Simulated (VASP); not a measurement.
Wanted: the native input for a VASP 6.6.1 run.

| Quantity | Value |
| --- | --- |
| Task | single point |
| Functional | PBEsol |
| Potentials or basis | VASP PAW PBE potentials, release 64 (Cl) |
| Cutoff | 500 eV |
| k mesh | 6 × 6 × 2 |
| Occupations | gaussian, width 0.1 eV |
| Spin | no spin polarisation |
| Dipole correction | no |
| Further INCAR settings | ALGO = Normal; EDIFF = 1e-06; NBANDS = 22 |

The structure of Cl lies in POSCAR:

```
Cl
1.0
    3.1200000000     -2.2400000000      0.0000000000
    3.1200000000      2.2400000000      0.0000000000
    0.0000000000      0.0000000000      8.2600000000
Cl
4
Direct
    0.1300000000      0.8700000000      0.1000000000
    0.6300000000      0.3700000000      0.4000000000
    0.8700000000      0.1300000000      0.9000000000
    0.3700000000      0.6300000000      0.6000000000
```

One way to write it, as run:

INCAR

```
PREC     = Accurate       # precision mode
ENCUT    = 500            # plane-wave cutoff, eV
EDIFF    = 1E-6           # SCF threshold, eV
ISMEAR   = 0              # smearing method
SIGMA    = 0.1            # smearing width, eV
LREAL    = F              # projectors in reciprocal space
LASPH    = T              # aspherical terms in the spheres
NELM     = 120            # most SCF steps
ALGO     = Normal         # electronic algorithm
ISIF     = 2              # what is computed and relaxed
LWAVE    = F              # write WAVECAR
LCHARG   = F              # write CHGCAR
GGA      = PS             # functional
NBANDS   = 22             # bands
GGA_COMPAT= F
```

KPOINTS

```
Automatic mesh
0
Gamma
  6 6 2
```

Potentials or basis: VASP PAW PBE potentials, release 64 (Cl).

The run is started by

```console
$ cat potpaw_PBE.64/Cl/POTCAR > POTCAR
$ mpirun -np 1 vasp_std > vasp.out
```

It gave:

```json
{
  "Pressure": "-1.3 GPa",
  "Largest force": "0.389 eV/Å",
  "Band gap on the k mesh": "2.43 eV (least direct gap 2.47 eV)"
}
```

Caveat: this functional lacks dispersion, which holds the molecules together, so the pressure and a relaxed volume are unreliable; the PAW data sets were made with another functional, which shifts forces and pressure a little.

Wall time 53 s on 1 thread of Intel Xeon 8481C (shared host), peak memory 0.21 GiB.
